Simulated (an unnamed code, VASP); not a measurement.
**Os: VASP beside the unnamed code**

```
Os
1.0
     0.00000    1.87621    1.87621
     1.87621    0.00000    1.87621
     1.87621    1.87621    0.00000
Os
1
Direct
  0.00000 0.00000 0.00000
```

Alike in both runs: task single point; functional LDA; k mesh 16 × 16 × 16; occupations fermi-dirac, width 0.1 eV; no spin polarisation.

|  | VASP | unnamed code |
| --- | --- | --- |
| version | VASP 6.6.1 | unnamed code |
| potentials or method | VASP PAW LDA potentials, release 64 (Os_sv_GW), cutoff 500 eV | plane waves (420 eV) with PAW, scalar-relativistic |
| valence electrons in the cell | 16 | 16 |

|  | VASP | unnamed code | unnamed code less VASP |
| --- | --- | --- | --- |
| pressure (GPa) | 19.1 | 19.5 | +0.41 |

LDA's correlation is that of Perdew and Zunger in VASP and of Perdew and Wang (1992) in the unnamed code.

Spin-orbit coupling is off throughout.

Time and hardware:

- unnamed code: 1.1 s of wall time on 2 threads of an Arm Neoverse V1.

Each run was timed once on a host shared with other jobs, which can slow it. A run may also have computed things that aren't shown. The unnamed code was a development build. These times show the scale of the cost.
